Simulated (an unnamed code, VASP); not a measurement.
# Rh: VASP beside the unnamed code

```
CELL_PARAMETERS angstrom
2.65486 0.00000 0.00000
-1.32743 2.29918 0.00000
0.00000 0.00000 24.67070
ATOMIC_POSITIONS crystal
Rh 0.83333 0.16667 0.32427
Rh 0.16667 0.83333 0.41214
Rh 0.50000 0.50000 0.50000
Rh 0.83333 0.16667 0.58786
Rh 0.16667 0.83333 0.67573
```

Alike in both runs: task single point; functional LDA; k mesh 16 × 16 × 1; occupations fermi-dirac, width 0.08 eV; no spin polarisation.

|  | VASP | unnamed code |
| --- | --- | --- |
| version | VASP 6.6.1 | unnamed code |
| potentials or method | VASP PAW LDA potentials, release 64 (Rh_pv), cutoff 520 eV | all-electron LAPW, scalar-relativistic |

VASP gave:

| Item | Value |
| --- | --- |
| rms of the force components (eV/Å) | 0.163 |

Task: Estimate the unnamed code's values.

Result: rms of the force components (eV/Å): 0.171.

LDA's correlation is that of Perdew and Zunger in VASP and of Perdew and Wang (1992) in the unnamed code. Atom by atom the forces differ by 0.012 eV/Å (rms over components). The unnamed code ran all-electron here, and VASP with PAW potentials.

Time and hardware:

- unnamed code: 141 s of wall time on 2 threads of an Intel Xeon Platinum 8259CL (Skylake/Cascade Lake), started by `dft run input.yaml --threads 2 --pin off --max-ram 4096MiB --backend cpu --events-out ev --progress --plain --runs-dir out`.

Each run was timed once on a shared host, so it is rough. A time includes anything else that the run computed. The unnamed code was a development build. These times show the scale of the cost.
